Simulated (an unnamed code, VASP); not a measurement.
CsRh2 in VASP and in the unnamed code

Contents of INCAR:

```
SYSTEM = CsRh2
ALGO = Fast ; EDIFF = 1E-6
EDIFFG = -0.01 ; ENCUT = 600
GGA = PE ; IBRION = 2
ISIF = 3 ; ISMEAR = 0
LASPH = .TRUE. ; LCHARG = .FALSE.
LREAL = .FALSE. ; LWAVE = .FALSE.
NELM = 100 ; NSW = 100
PREC = Accurate ; SIGMA = 0.1
```

KPOINTS

```
k-points
0
G
  8 8 8
  0 0 0
```

File POSCAR:

```
CsRh2
1.0
    0.0000000000      4.0377173068      4.0377173068
    4.0377173068      0.0000000000      4.0377173068
    4.0377173068      4.0377173068      0.0000000000
Cs Rh
2 4
Direct
    0.5000000000      0.5000000000      0.5000000000
    0.7500000000      0.7500000000      0.7500000000
    0.1250000000      0.1250000000      0.1250000000
    0.6250000000      0.1250000000      0.1250000000
    0.1250000000      0.1250000000      0.6250000000
    0.1250000000      0.6250000000      0.1250000000
```

Input for the unnamed code:

```yaml
crystal:
  lattice:
    - [0.0, 4.0377173068, 4.0377173068]
    - [4.0377173068, 0.0, 4.0377173068]
    - [4.0377173068, 4.0377173068, 0.0]
  atoms:
    - { symbol: Cs, position: [0.5, 0.5, 0.5] }
    - { symbol: Cs, position: [0.75, 0.75, 0.75] }
    - { symbol: Rh, position: [0.125, 0.125, 0.125] }
    - { symbol: Rh, position: [0.625, 0.125, 0.125] }
    - { symbol: Rh, position: [0.125, 0.125, 0.625] }
    - { symbol: Rh, position: [0.125, 0.625, 0.125] }
basis:
  ecutwfc: 420
kpoints:
  mp_grid: { grid: [8, 8, 8] }
hamiltonian:
  xc: pbe
scf:
  occupations: { method: gaussian, width: 0.1 }
output:
  forces: true
  stress: true
  eigenvalues: true
relax:
  adjacent_minimum: "off"
  f_tol: 0.01
  max_steps: 80
  cell: { stress_tol: 0.05 }
```

Alike in both runs: task relaxation of cell and atoms; functional PBE; k mesh 8 × 8 × 8; occupations gaussian, width 0.1 eV; no spin polarisation.

|  | VASP | unnamed code |
| --- | --- | --- |
| version | VASP 6.6.1 | unnamed code |
| potentials or method | VASP PAW PBE potentials, release 64 (Cs_sv, Rh_pv) | scalar-relativistic, plane waves, PAW |
| plane-wave cutoff (eV) | 600 | 420 |
| valence electrons in the cell | 78 | 86 |

|  | VASP | unnamed code | unnamed code less VASP |
| --- | --- | --- | --- |
| gap on the k mesh at the Fermi level, each at its own relaxed structure (eV) | none | none | - |
| relaxed volume (Å³/atom) | 21.91 | 21.79 | -0.118 |
| relaxed length of the cell vector where the two differ most in proportion (Å) | 5.707 | 5.697 | -0.0103 |

A gap of «none» marks a metal or a gap that the smearing closes. VASP's potentials hold 78 valence electrons a cell and the unnamed code's 86, so a difference there can come from the potentials and not from the codes.

Spin-orbit coupling is off throughout.

Run times:

- unnamed code: 22 s of wall time on 1 thread of an Intel Xeon 6975P-C (Granite Rapids), started by `dft run input.yaml --threads 1 --pin off --max-ram 2560MiB --backend cpu --events-out ev --progress --plain --runs-dir out`.

Each run was timed once on a shared host, so it is rough. The unnamed code's time covers its whole relaxation, of 4 steps. The unnamed code was a development build. These times show the scale of the cost.
